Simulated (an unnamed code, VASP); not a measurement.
## CsV3Ag in VASP and in the unnamed code

```xyz
5
Lattice="5.2647 0.0000 0.0000 0.0000 5.2647 0.0000 0.0000 0.0000 5.2647" Properties=species:S:1:pos:R:3 pbc="T T T"
Cs    0.0000    0.0000    0.0000
V     0.0000    2.6323    2.6323
V     2.6323    0.0000    2.6323
V     2.6323    2.6323    0.0000
Ag    2.6323    2.6323    2.6323
```

Alike in both runs: functional PBE; k mesh 4 × 4 × 4; occupations gaussian, width 0.1 eV; collinear spin.

The unnamed code relaxed the structure, and its values are those at the end. VASP's run is a single point on that final structure, the one shown.

|  | VASP | unnamed code |
| --- | --- | --- |
| version | VASP 6.6.1 | unnamed code |
| potentials or method | VASP PAW PBE potentials, release 64 (Cs_sv, V_sv, Ag) | scalar-relativistic, plane waves, PAW |
| plane-wave cutoff (eV) | 520 | 420 |
| valence electrons in the cell | 59 | 67 |

```csv
,VASP,unnamed code,unnamed code less VASP
gap on the k mesh at the Fermi level (eV),none,none,-
pressure (GPa),0.1,0.0,-0.05
net moment per atom (μB),2.09,2.09,0.000
size of the moment on the site where the two differ most (μB),2.76,2.65,-0.113
```

Site moments also hang on the region over which each program counts them. A gap of «none» marks a metal or a gap that the smearing closes. VASP's potentials hold 59 valence electrons a cell and the unnamed code's 67, so a difference there can come from the potentials and not from the codes.

Spin-orbit coupling is off throughout.

Run times:

- unnamed code: 78 s of wall time on 1 thread of an Arm Neoverse V2, started by `dft run input.yaml --threads 1 --pin off --max-ram 2560MiB --backend cpu --events-out ev --progress --plain --runs-dir out`.

Each run was timed once on a host shared with other jobs, which can slow it. The unnamed code's time covers its whole relaxation, of 9 steps. The unnamed code was a development build.
